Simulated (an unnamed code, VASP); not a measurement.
Ru, level by level in two programs

```
Ru
1.0
     2.66923    0.00000    0.00000
    -1.33462    2.31162    0.00000
     0.00000    0.00000    4.22403
Ru
2
Direct
  0.66667 0.33333 0.75000
  0.33333 0.66667 0.25000
```

Single points on this cell with VASP 6.6.1 and the unnamed code. Each row is one pair of runs. Alike in all rows: spin: off; smearing: fermi-dirac, width 0.05 eV; the unnamed code's potentials, cutoff: unnamed-code PAW, 500 eV.

| level | k mesh | VASP's potentials, cutoff | gap on the k mesh at the Fermi level (eV), VASP | gap on the k mesh at the Fermi level (eV), the unnamed code |
| --- | --- | --- | --- | --- |
| r2SCAN | 11 × 11 × 6 | VASP PAW PBE potentials, release 64 (Ru_sv), 620 eV | none | none |
| r2SCANh | 6 × 6 × 3 | VASP PAW PBE potentials, release 64 (Ru_sv), 460 eV | none | none |
| r2SCAN0 | 6 × 6 × 3 | VASP PAW PBE potentials, release 64 (Ru_pv), 520 eV | none | none |

VASP's potentials hold 28 valence electrons a cell and the unnamed code's 32 in some rows, so a difference there can come from the potentials and not from the codes.

A gap of «none» marks a metal or a gap that the smearing closes.

The k mesh is coarse in some rows, so the values compare programs but aren't converged.

The unnamed code was a development build.
